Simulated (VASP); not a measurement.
Wanted: the native input for a VASP 6.6.1 run.

| Property | Result |
| --- | --- |
| Task | relaxation of cell and atoms |
| Functional | PBE |
| Potentials or basis | VASP PAW PBE potentials, release 64 (Dy_3, C), 4f in core |
| Cutoff | 600 eV |
| k mesh | 5 × 5 × 5 |
| Occupations | gaussian, width 0.2 eV |
| Spin | no spin polarisation |
| Dipole correction | no |
| Mended | yes |
| Further INCAR settings | ALGO = Normal; EDIFF = 1e-07; IBRION = 2; EDIFFG = -0.08; NSW = 36; ISIF = 3 |

The structure of Dy3C lies in POSCAR:

```
Dy3C
1.0
    0.0000000000      3.4803168200      3.4803168200
    3.4803168200      0.0000000000      3.4803168200
    3.4803168200      3.4803168200      0.0000000000
Dy C
3 1
Direct
    0.5000000000      0.5000000000      0.5000000000
    0.2500000000      0.2500000000      0.2500000000
    0.7500000000      0.7500000000      0.7500000000
    0.0000000000      0.0000000000      0.0000000000
```

The cell was built from a structure type or drawn by symmetry, and may not be a known phase.

These files were run (other wordings do the same):

INCAR

```
SYSTEM = Dy3C
ALGO = Normal ; EDIFF = 1E-7
EDIFFG = -0.08 ; ENCUT = 600
GGA = PE ; GGA_COMPAT = .False.
IBRION = 2 ; ISIF = 3
ISMEAR = 0 ; LASPH = .True.
LCHARG = .False. ; LMAXMIX = 6
LREAL = .False. ; LWAVE = .False.
NELM = 200 ; NELMIN = 4
NSW = 36 ; PREC = Accurate
SIGMA = 0.2
```

KPOINTS

```
k-points
0
Gamma
  5 5 5
  0 0 0
```

Potentials or basis: VASP PAW PBE potentials, release 64 (Dy_3, C), 4f in core.

Launch:

```sh
$ cat potpaw_PBE.64/Dy_3/POTCAR potpaw_PBE.64/C/POTCAR > POTCAR
$ mpirun -np 1 vasp_std > vasp.out
```

Results of the run:

- Relaxed volume: 22.35 Å³/atom
- Relaxed cell: a = 5.019 Å, b = 5.019 Å, c = 5.019 Å, α = 60.00°, β = 60.00°, γ = 60.00°
- Space group after relaxing (to 0.1 Å): Fm-3m (No. 225)
- Energy gained by relaxing: 12.1 meV/atom
- Ionic steps: 2
- Pressure after relaxing: 0.0 GPa
- Band gap on the k mesh: zero (an odd number of electrons rules out a gap without spin polarisation)

Caveat: spin-orbit coupling is left out, which moves the levels of the heavy elements; the 4f electrons are frozen in the core, so they carry no moment and show no levels.

Wall time 30 s on 1 thread of AMD EPYC 9R45 96-Core Processor (Zen 5) (shared host), peak memory 0.21 GiB.
